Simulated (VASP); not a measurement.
A run of VASP 6.6.1 is set up as follows.

The input INCAR:

```
PREC = Accurate
ENCUT = 1000
EDIFF = 1E-6
ISMEAR = 0
SIGMA = 0.1
LREAL = False
LASPH = True
NELM = 120
ALGO = Normal
ISIF = 2
LWAVE = False
LCHARG = False
LDIPOL = True
IDIPOL = 3
DIPOL = 0.5 0.5 0.379
GGA = CA
NBANDS = 34
GGA_COMPAT = False
NELMDL = -8
```

File KPOINTS:

```
Automatic mesh
0
Gamma
  9 9 1
```

POSCAR

```
Ti4C
1.0
    2.8641158382      0.0000000000      0.0000000000
   -1.4320579191      2.4803970752      0.0000000000
    0.0000000000      0.0000000000     22.2412393510
Ti C
4 1
Direct
    0.6666666667      0.3333333333      0.1798460930
    0.3333333333      0.6666666667      0.2818047761
    0.6666666667      0.3333333333      0.3878689313
    0.3333333333      0.6666666667      0.5035180972
    0.6666666667      1.3333333333      0.5420466740
```

Potentials or basis: VASP PAW LDA potentials, release 64 (Ti_sv, C_h).

The run is started by

```sh
$ cat potpaw_LDA.64/Ti_sv/POTCAR potpaw_LDA.64/C_h/POTCAR > POTCAR
$ mpirun -np 1 vasp_std > vasp.out
```

(1) Predict the largest force.

(2) What does it give for the band gap on the k mesh?

Results:

(1) 0.528 eV/Å.

(2) zero (bands 26 and 27 overlap by 0.59 eV).

Time and hardware: the LDA single point behind this (5 atoms in its input) took 12 min on one MPI rank of AMD EPYC 7R43 (Zen 3). The host was shared, so the time is rough.
